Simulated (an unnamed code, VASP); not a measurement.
SnSeO in VASP and in the unnamed code

Contents of INCAR:

```
SYSTEM = SnSeO
PREC = Accurate ; ENCUT = 520
EDIFF = 1E-6 ; ISMEAR = 0
SIGMA = 0.05 ; LREAL = .FALSE.
LASPH = .TRUE. ; NELM = 120
ALGO = Normal ; ISIF = 2
LWAVE = .FALSE. ; LCHARG = .FALSE.
LDIPOL = .TRUE. ; IDIPOL = 3
DIPOL = 0.5 0.5 0.303 ; GGA = PE
NBANDS = 20 ; GGA_COMPAT = .FALSE.
NELMDL = -8
```

KPOINTS

```
regular mesh
0
G
  6 6 1
  0 0 0
```

File POSCAR:

```
SnSeO
1.0
    3.4132070511      0.0000000000      0.0000000000
   -1.7066035255      2.9559240146      0.0000000000
    0.0000000000      0.0000000000     29.7091691608
Sn O Se
1 1 1
Direct
    0.3333333333      0.6666666667      0.3123265743
    0.6666666667      0.3333333333      0.3466445678
    0.6666666667      0.3333333333      0.2498391937
```

Input for the unnamed code:

```yaml
crystal:
  lattice:
    - [3.4132070511, 0.0, 0.0]
    - [-1.7066035255, 2.9559240146, 0.0]
    - [0.0, 0.0, 29.7091691608]
  atoms:
    - { symbol: Sn, position: [0.3333333333, 0.6666666667, 0.3123265743] }
    - { symbol: O, position: [0.6666666667, 0.3333333333, 0.3466445678] }
    - { symbol: Se, position: [0.6666666667, 0.3333333333, 0.2498391937] }
  periodic: [true, true, false]
kpoints:
  mp_grid: { grid: [6, 6, 1] }
hamiltonian:
  xc: pbe
scf:
  occupations: { method: gaussian, width: 0.05 }
  n_extra_bands: 4
output:
  forces: true
  stress: true
  eigenvalues: true
```

Alike in both runs: task single point; functional PBE; k mesh 6 × 6 × 1; occupations gaussian, width 0.05 eV; no spin polarisation.

|  | VASP | unnamed code |
| --- | --- | --- |
| version | VASP 6.6.1 | unnamed code |
| potentials or method | VASP PAW PBE potentials, release 64 (Sn_d, O, Se) | plane waves |
| plane-wave cutoff (eV) | 520 | 420 |
| valence electrons in the cell | 26 | 36 |

|  | VASP | unnamed code | unnamed code less VASP |
| --- | --- | --- | --- |
| rms of the force components (eV/Å) | 0.237 | 0.222 | -0.0154 |

Atom by atom the forces differ by 0.016 eV/Å (rms over components). VASP's potentials hold 26 valence electrons a cell and the unnamed code's 36, so a difference there can come from the potentials and not from the codes.

How long it took:

|  | VASP | unnamed code |
| --- | --- | --- |
| wall time | not given | 1.8 s |
| run on | 1 core | 4 threads |
| processor | Intel Xeon 6975P-C (Granite Rapids) | Arm Neoverse V2 |
| launch command | `mpirun -np 1 vasp_std > vasp.out` | `dft run input.yaml --threads 4 --pin off --max-ram 4608MiB --backend cpu --events-out ev --progress --plain --runs-dir out` |

Each time is that of a single run on a shared host, so it is rough. A time includes anything else that the run computed. The unnamed code was a development build.
